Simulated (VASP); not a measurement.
## Ge2TeO3: single point with PBE

Ge2TeO3:

```xyz
6
Lattice="5.7521 0.0000 0.0000 0.0000 5.7521 0.0000 0.0000 0.0000 3.6085" Properties=species:S:1:pos:R:3 pbc="T T T"
Ge    2.8761    0.0000    0.0000
Ge    0.0000    2.8761    0.0000
Te    2.8761    2.8761    0.0000
O     2.8761    0.0000    1.8042
O     0.0000    2.8761    1.8042
O     0.0000    0.0000    1.8042
```

The cell was generated, and may not be a known phase.

```yaml
Program: VASP 6.6.1
Task: single point
Functional: PBE
Potentials_or_basis: VASP PAW PBE potentials, release 64 (Ge_d, Te, O)
Cutoff: 520 eV
k_mesh: 8 × 8 × 10
Occupations: gaussian, width 0.1 eV
Spin: no spin polarisation
Dipole_correction: no
Further_INCAR_settings: ALGO = Fast; EDIFF = 1e-06; NBANDS = 35
```

| Property | Result |
| --- | --- |
| Pressure | -0.1 GPa |
| Band gap on the k mesh | zero (bands 26 and 27 overlap by 0.37 eV) |

Levels at points of the mesh, in eV from the Fermi level:
```csv
k point,band 22,band 23,band 24,band 25,band 26,band 27,band 28,band 29,band 30,band 31
"(0.00, 0.00, 0.00)",-4.02,-1.16,-1.16,0.00,0.00,0.01,1.03,3.76,3.76,4.90
"(0.50, 0.00, 0.00)",-3.67,-1.19,-0.35,-0.03,0.00,0.26,0.93,2.98,3.03,3.23
"(0.50, 0.50, 0.00)",-3.55,-0.46,-0.46,-0.01,0.27,0.27,0.84,1.87,3.02,3.10
"(0.00, 0.00, 0.50)",-3.01,-3.01,-0.94,0.10,0.10,1.54,1.54,1.59,1.71,6.30
"(0.50, 0.00, 0.50)",-2.11,-1.87,-0.90,-0.33,0.09,0.90,1.32,1.59,2.12,3.42
"(0.50, 0.50, 0.50)",-1.77,-1.74,-1.37,-0.38,-0.38,0.87,1.30,2.05,2.59,3.27
```

It took 13 min on 1 thread of Oxide Virtual Turin-like Processor, with other jobs on the host, peak memory 0.44 GiB.

Caveat: semilocal functionals underestimate gaps, and a narrow one can read as zero; spin-orbit coupling is left out, which moves the levels of the heavy elements.
